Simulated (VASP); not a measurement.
# Li16Nb16HO47 (a cell with a defect) in VASP: a series of runs

Li16Nb16HO47 (a cell with a defect) is run at these levels: PBE; tasks: single point.

Everything below comes from runs of VASP 6.6.1. Logs are shortened: lines on timing, memory, paths and dates and some standing lists are left out, and cuts for length are marked.

## 1. The cell of the first run

The cell holds a defect, 80 atoms: a = 11.101 Å, b = 11.101 Å, c = 11.101 Å, α = 55.75°, β = 55.75°, γ = 55.75°.

## 2. Single point, PBE

INCAR

```
ALGO = Normal ; EDIFF = 1E-6
ENCUT = 520 ; GGA = PE
ISIF = 2 ; ISMEAR = 0
LASPH = T ; LCHARG = T
LELF = T ; LREAL = Auto
LVHAR = T ; LWAVE = F
NBANDS = 316 ; NELECT = 540.0
NELM = 60 ; PREC = Accurate
SIGMA = 0.01
```

KPOINTS

```
k-points
0
Gamma
  1 1 1
```

POSCAR

```
Li16Nb16HO47
1.0
    5.1899002700      2.9963903200      9.3444465000
   -5.1899002700      2.9963903200      9.3444465000
    0.0000000000     -5.9927806400      9.3444465000
Li Nb O H
16 16 47 1
Direct
    0.3603272280      0.3637427397      0.3584655431
    0.1133435036      0.1044694379      0.1140919113
    0.3693268479      0.3521620940      0.8615514691
    0.1079248585      0.1045558766      0.6144630776
    0.3628987453      0.8587779174      0.3554279892
    0.1096174666      0.6053051469      0.1119286936
    0.3602536293      0.8552235745      0.8571000625
    0.0957301108      0.6164552561      0.6044131709
    0.8688391210      0.3567713211      0.3519039494
    0.6111391136      0.1088781377      0.1063377479
    0.8640734382      0.3610573347      0.8551800786
    0.6050585502      0.1107330203      0.6149939576
    0.8677986784      0.8564267850      0.3594583170
    0.6086606998      0.6050725531      0.1106088164
    0.8580578262      0.8642402249      0.8569560676
    0.6169642971      0.6063910980      0.6162386292
    0.5255040846      0.4972373713      0.4942822669
    0.2483761193      0.2480121549      0.2518706951
    0.4970435000      0.4992790481      1.0010059376
    0.2573813171      0.2425439753      0.7511398097
    0.4990127484      0.9992318264      0.4988345050
    0.2600359912      0.7527931681      0.2459315110
    0.5095258552      0.9957399882      1.0038704271
    0.2490420056      0.7482286929      0.7485407560
    1.0110558546      0.4947850591      0.5005961241
    0.7507500721      0.2472253264      0.2482415901
    0.9986721621      0.5015199841      0.9973019053
    0.7615943234      0.2527047180      0.7452396608
    0.9965022352      1.0001198654      0.5011760115
    0.7618376382      0.7566773146      0.2418373442
    1.0083892864      0.9923123152      1.0056376960
    0.7456389819      0.7506833890      0.7514101349
    0.1404455434      0.3150063089      0.4486528490
    0.3174759478      0.4469519799      0.1430190374
    0.4454085942      0.1400480232      0.3196886448
    0.1946912627      0.0690217496      0.3899196332
    0.3856673559      0.1981928857      0.0723645678
    0.0710401213      0.3907393282      0.1942611983
    0.1375162300      0.3249219847      0.9410457153
    0.4321566107      0.1437632090      0.8264504887
    0.1932203051      0.0700103045      0.8822555676
    0.3918360752      0.1999781786      0.5657812134
    0.0750421472      0.3956376033      0.6935216535
    0.1305492075      0.8219500552      0.4500895152
    0.3198540755      0.9433424242      0.1439815978
    0.4304299421      0.6337224192      0.3357940690
    0.1823509630      0.5794885970      0.3866632797
    0.3922721917      0.6946312760      0.0693855493
    0.0697333441      0.8948364008      0.1921000265
    0.1414952167      0.8170458431      0.9460866750
    0.3193359210      0.9460902412      0.6398909575
    0.4440884066      0.6410027920      0.8203527942
    0.1975505026      0.5682250381      0.8874298576
    0.3835109379      0.6973642043      0.5696257032
    0.0682596439      0.8917872470      0.6965809903
    0.6381441938      0.3157852195      0.4487309579
    0.8207637371      0.4456922680      0.1400085578
    0.9437180472      0.1421238337      0.3200656688
    0.6971737638      0.0684020789      0.3868838191
    0.8887765251      0.1993549176      0.0676332463
    0.5703801185      0.3909296171      0.1960799650
    0.6330155862      0.3211044882      0.9497480619
    0.8209780155      0.4434193225      0.6464331381
    0.9343754670      0.1339607936      0.8292289681
    0.6833407591      0.0802933546      0.8845908368
    0.8912283732      0.1983664345      0.5665691477
    0.5688333432      0.3978806972      0.6905887569
    0.6332070147      0.8195060488      0.4490565644
    0.8180296463      0.9443556834      0.1417242368
    0.9358919015      0.6346707516      0.3289939461
    0.6935665291      0.5733819309      0.3777190872
    0.8945941477      0.6964858288      0.0660864411
    0.5704637945      0.8926352035      0.1921538512
    0.6393283787      0.8187552869      0.9461857441
    0.8162110862      0.9488514951      0.6420821526
    0.9439318718      0.6424748230      0.8188157745
    0.6940873454      0.5705120166      0.8901773899
    0.8843825646      0.6991054166      0.5726062649
    0.5672515738      0.8930661527      0.6956262875
    0.3263861612      0.4383607535      0.6416730520
```

Potentials or basis: VASP PAW PBE potentials, release 64 (Li_sv, Nb_sv, O, H).

Run with:

```bash
$ cat potpaw_PBE.64/Li_sv/POTCAR potpaw_PBE.64/Nb_sv/POTCAR potpaw_PBE.64/O/POTCAR potpaw_PBE.64/H/POTCAR > POTCAR
$ mpirun -np 1 vasp_gam > vasp.out
```

OUTCAR:

```text
EDIFF = 1E-6
   ENCUT = 520
   GGA = PE
   ISIF = 2
   ISMEAR = 0
   LASPH = T
   LREAL = Auto
   NELECT = 540.0
   NELM = 60
   PREC = Accurate

 ion  position               nearest neighbor table
   1  0.360  0.364  0.358-  42 2.05  61 2.06  47 2.14  34 2.26
   2  0.113  0.104  0.114-  45 2.03  58 2.07  39 2.15  49 2.22
   3  0.369  0.352  0.862-  37 2.01  67 2.05  53 2.12  40 2.21
   4  0.108  0.105  0.614-  51 2.05  33 2.08  64 2.12  55 2.21  66 2.27
   5  0.363  0.859  0.355-  73 2.06  54 2.07  36 2.09  45 2.21  46 2.27
   6  0.110  0.605  0.112-  34 2.04  50 2.09  70 2.14  38 2.22  72 2.25
   7  0.360  0.855  0.857-  79 2.07  48 2.09  41 2.10  52 2.20  51 2.24  50 2.24
   8  0.096  0.616  0.604-  44 2.03  76 2.07  78 2.15  43 2.17  47 2.23
   9  0.869  0.357  0.352-  38 2.01  66 2.07  71 2.13  58 2.21  57 2.24
  10  0.611  0.109  0.106-  62 2.05  69 2.06  35 2.10  73 2.24  65 2.27
  11  0.864  0.361  0.855-  60 2.07  43 2.09  77 2.09  63 2.19
  12  0.605  0.111  0.615-  56 2.04  75 2.06  40 2.11  42 2.26  79 2.26
  13  0.868  0.856  0.359-  49 2.04  78 2.04  59 2.09
  14  0.609  0.605  0.111-  57 2.08  74 2.10  61 2.21  46 2.21  48 2.24  77 2.25
  15  0.858  0.864  0.857-  55 2.05  72 2.09  65 2.13  75 2.24  76 2.29
  16  0.617  0.606  0.616-  63 2.02  52 2.05  68 2.06  67 2.25
  17  0.526  0.497  0.494-  56 1.86  71 1.92  46 1.95  67 2.02  54 2.19
[... 47 lines left out ...]
  65  0.683  0.080  0.885-  28 1.96  23 2.03  15 2.13  10 2.27
  66  0.891  0.198  0.567-  28 1.88   9 2.07  29 2.16   4 2.27
  67  0.569  0.398  0.691-  28 2.01  17 2.02   3 2.05  16 2.25
  68  0.633  0.820  0.449-  21 1.86  16 2.06  30 2.19
  69  0.818  0.944  0.142-  31 1.95  30 2.01  10 2.06
  70  0.936  0.635  0.329-  25 1.93  30 2.05   6 2.14
  71  0.694  0.573  0.378-  17 1.92  30 2.00   9 2.13
  72  0.895  0.696  0.066-  30 1.88  15 2.09  27 2.16   6 2.25
  73  0.570  0.893  0.192-  30 1.97  23 2.04   5 2.06  10 2.24
  74  0.639  0.819  0.946-  23 1.88  14 2.10  32 2.15
  75  0.816  0.949  0.642-  29 1.88  12 2.06  32 2.19  15 2.24
  76  0.944  0.642  0.819-  27 1.88   8 2.07  32 2.17  15 2.29
  77  0.694  0.571  0.890-  32 1.88  11 2.09  19 2.18  14 2.25
  78  0.884  0.699  0.573-  32 1.87  13 2.04   8 2.15  25 2.22
  79  0.567  0.893  0.696-  32 1.89   7 2.07  21 2.17  12 2.26
  80  0.326  0.438  0.642-

  LATTYP: Found a trigonal (rhomboedric) cell.
 ALAT       =    11.1009954578
 COS(alpha) =     0.5628563531

  Lattice vectors:

 A1 = (   5.1899002700,   2.9963903200,   9.3444465000)
 A2 = (  -5.1899002700,   2.9963903200,   9.3444465000)
 A3 = (   0.0000000000,  -5.9927806400,   9.3444465000)

Analysis of symmetry for initial positions (statically):
=====================================================================
 Subroutine PRICEL returns:
 Original cell was already a primitive cell.

 Routine SETGRP: Setting up the symmetry group for a
 trigonal (rhombohedral) supercell.

 Subroutine GETGRP returns: Found  1 space group operations
 (whereof  1 operations were pure point group operations)
 out of a pool of 12 trial point group operations.

The static configuration has the point symmetry C_1 .

Analysis of symmetry for dynamics (positions and initial velocities):
=====================================================================
 Subroutine PRICEL returns:
 Original cell was already a primitive cell.

 Routine SETGRP: Setting up the symmetry group for a
 trigonal (rhombohedral) supercell.

 Subroutine GETGRP returns: Found  1 space group operations
 (whereof  1 operations were pure point group operations)
 out of a pool of 12 trial point group operations.

The dynamic configuration has the point symmetry C_1 .

 Subroutine INISYM returns: Found  1 space group operations
 (whereof  1 operations are pure point group operations),
[... 197 lines left out ...]
     0.116824313  0.116824313  0.116824313

  Shift w.r.t. Gamma in fractional coordinates (k-lattice)
     0.000000000  0.000000000  0.000000000

 Subroutine IBZKPT returns following result:
[... 35 lines left out ...]
   PSTRESS=    0.0 pullay stress
   NELECT =     540.0000    total number of electrons
   NUPDOWN=      -1.0000    fix difference up-down
   EMIN   =  10.00;   EMAX   =-10.00  energy-range for DOS
   EFERMI =   0.00;   METHOD = LEGACY
   ISMEAR =     0;   SIGMA  =   0.01  broadening in eV -4-tet -1-fermi 0-gaus
   EFERMI_NEDOS =   21; number of points for ismear=-14 and -15
   IALGO  =     38    algorithm
   IMIX   =      4    mixing-type and parameters
     AMIX     =   0.40;   BMIX     =  1.00
     AMIX_MAG =   1.60;   BMIX_MAG =  1.00
  volume/ion in A,a.u.               =      10.90        73.55
  Fermi-wavevector in a.u.,A,eV,Ry     =   1.395464  2.637045 26.494899  1.947320
  Thomas-Fermi vector in A             =   2.518913
   LORBIT       =      0    0 simple, 1 ext, 2 COOP (PROOUT), +10 PAW based schemes
   GGA     = PE    functional components
   LHFCALC =     F    Hartree Fock is set to
   AEXX    =    0.0000 exact exchange contribution
   IVDW    =     0    specifies the selected vdW correction
   LEPSILON=     F    determine dielectric tensor
   LRPA    =     F    only Hartree local field effects (RPA)
 non-spin polarized calculation
 Gauss-broadening in eV      SIGMA  =   0.01
  energy-cutoff  :      520.00
  volume of cell :      871.89
 maximum number of plane-waves:     11751
 NGX is ok and might be reduce to    84
   NGX = 41   NGY = 41   NGZ = 41

 number of electron     539.9999974 magnetization

 Free energy of the ion-electron system (eV)
  ---------------------------------------------------
  ext. energy  EPLUGINS =         0.00000000
  ---------------------------------------------------
  free energy    TOTEN  =      -627.37564025 eV

  energy without entropy =     -627.37564025  energy(sigma->0) =     -627.37564025

 E-fermi :   6.5687     XC(G=0): -10.6450

 val. band max:        6.4257765326   @ k =   0.0000   0.0000   0.0000
 cond. band min:       6.7500512002   @ k =   0.0000   0.0000   0.0000
 fundamental gap:      0.3242746676
 Fermi energy:         6.5687379276

 k-point     1 :       0.0000    0.0000    0.0000
  band No.  band energies     occupation
      1     -50.9969      2.00000
      2     -50.9953      2.00000
      3     -50.9881      2.00000
      4     -50.9816      2.00000
      5     -50.9719      2.00000
      6     -50.9652      2.00000
[... 274 lines left out ...]
    281       7.3297      0.00000
    282       7.3900      0.00000
 [bands above 282 left out]

------------------------ aborting loop because EDIFF is reached ----------------------------------------

  FORCE on cell =-STRESS in cart. coord.  units (eV):
  Direction    XX          YY          ZZ          XY          YZ          ZX
  --------------------------------------------------------------------------------------
  -------------------------------------------------------------------------------------
  Total       11.0329272      9.4205296     10.5950150      4.5597293      0.1880814     -3.9376625
  in kB       20.2739843     17.3110604     19.4692816      8.3789079      0.3456164     -7.2358047
  external PRESSURE =      19.0181088 kB  Pullay stress =       0.0000000 kB

 VOLUME and BASIS-vectors are now :
 -----------------------------------------------------------------------------
  energy-cutoff  :      520.00
  volume of cell :      871.89
      direct lattice vectors                 reciprocal lattice vectors
     5.189900270  2.996390320  9.344446500     0.096340965  0.055622482  0.035671811
    -5.189900270  2.996390320  9.344446500    -0.096340965  0.055622482  0.035671811
     0.000000000 -5.992780640  9.344446500     0.000000000 -0.111244964  0.035671811

 POSITION                                       TOTAL-FORCE (eV/Angst)
 -----------------------------------------------------------------------------------
     -0.01773      0.02139     10.11570        -0.001500      0.001242     -0.006027
      0.04606     -0.03108      3.10147         0.000670      0.003370     -0.000389
      0.08908     -3.00123     14.79264         0.001981      0.005077     -0.004405
      0.01748     -3.04567      7.72733        -0.000342     -0.000470     -0.005622
     -2.57356      1.53062     14.73717        -0.000329     -0.000497     -0.005326
     -2.57257      1.47142      7.72647        -0.001468     -0.000817     -0.001577
[... 72 lines left out ...]
     -1.69095      0.20695     20.14610         0.009206      0.009023     -0.007628
     -0.58114     -1.55393     13.14222        -0.003421      0.005050     -0.003165
 -----------------------------------------------------------------------------------
    total drift:                                0.001517     -0.008591     -0.002273

  FREE ENERGIE OF THE ION-ELECTRON SYSTEM (eV)
  ---------------------------------------------------
  free  energy   TOTEN  =      -627.3756402503 eV

  energy  without entropy=     -627.3756402503  energy(sigma->0) =     -627.37564025
```

Run time: 20 min. Hardware: 1 thread of Oxide Virtual Turin-like, shared host; peak memory 1.1 GiB.

What came out:

- Free energy: -627.3756 eV
- Largest force: 0.055 eV/Å

Forces in eV/Å, atoms in the order of the input:
```
Li  -0.002  0.001 -0.006
Li   0.001  0.003  0.000
Li   0.002  0.005 -0.004
Li   0.000  0.000 -0.006
Li   0.000  0.000 -0.005
Li  -0.001 -0.001 -0.002
Li   0.001  0.000  0.000
Li   0.001  0.000 -0.002
Li  -0.002 -0.003 -0.006
Li   0.001 -0.002  0.001
Li   0.000  0.002 -0.001
Li  -0.001 -0.002  0.002
Li   0.000  0.000 -0.001
Li  -0.004  0.001 -0.002
Li  -0.003 -0.003 -0.006
Li   0.001  0.000 -0.005
Nb  -0.007  0.002  0.001
Nb   0.005 -0.007  0.044
Nb  -0.009  0.008  0.039
Nb   0.016 -0.006  0.035
Nb  -0.013  0.003  0.054
Nb   0.000 -0.011  0.009
Nb  -0.004 -0.001  0.009
Nb  -0.009 -0.005  0.040
Nb   0.003 -0.005  0.011
Nb  -0.010 -0.006  0.049
Nb   0.004 -0.007  0.051
Nb   0.000 -0.014  0.001
Nb  -0.015  0.000  0.039
Nb   0.007 -0.010  0.013
Nb  -0.002  0.015  0.013
Nb  -0.003  0.000  0.044
O   -0.016  0.007 -0.006
O    0.009 -0.005 -0.008
O   -0.015  0.002 -0.019
O   -0.008 -0.006 -0.010
O    0.011  0.000 -0.016
O   -0.005  0.014 -0.013
O    0.001  0.013 -0.020
O    0.002 -0.017 -0.007
O   -0.008 -0.006 -0.008
O    0.001 -0.012 -0.005
O    0.000  0.009  0.004
O    0.008  0.012 -0.020
O    0.011  0.006  0.002
O    0.000 -0.012  0.001
O   -0.010  0.008  0.003
O    0.001 -0.014 -0.002
O    0.011  0.009  0.003
O   -0.014  0.009 -0.005
O    0.006 -0.019 -0.019
O   -0.003 -0.008 -0.008
O   -0.012 -0.012 -0.018
O    0.018  0.005 -0.017
O    0.004  0.010 -0.008
O   -0.008  0.017 -0.009
O    0.009 -0.005 -0.012
O   -0.004 -0.009 -0.005
O   -0.004 -0.010 -0.014
O    0.015  0.003 -0.017
O   -0.002  0.011 -0.012
O    0.007  0.014 -0.022
O    0.011  0.007  0.001
O   -0.002 -0.012 -0.002
O   -0.012  0.011  0.000
O    0.005 -0.014 -0.003
O    0.016  0.012  0.003
O    0.021  0.016 -0.028
O    0.009  0.000 -0.010
O   -0.008 -0.004 -0.004
O   -0.010  0.004  0.003
O    0.003 -0.015 -0.005
O    0.003  0.012 -0.006
O   -0.007  0.014 -0.007
O    0.010 -0.001 -0.012
O   -0.014  0.001 -0.019
O   -0.006 -0.007 -0.012
O    0.008 -0.008 -0.008
O    0.009  0.009 -0.008
H   -0.003  0.005 -0.003
```

Levels at points of the mesh, in eV from the Fermi level:
| k point | band 268 | band 269 | band 270 | band 271 | band 272 | band 273 |
| --- | --- | --- | --- | --- | --- | --- |
| (0.00, 0.00, 0.00) | -3.18 | -3.13 | -0.14 | 0.18 | 0.35 | 0.40 |

Caveat: the k points lie up to 0.73 Å⁻¹ apart; the cell carries a net charge on a neutralising background, which shifts energy and pressure; the cell is charged against a uniform background, so pressure and absolute levels hang on convention; the cutoff is under 1.25 times the usual one of these potentials, so pressure, stress and relaxed cells hold a basis-set (Pulay) error.

(Continued in part 2 of 2.)
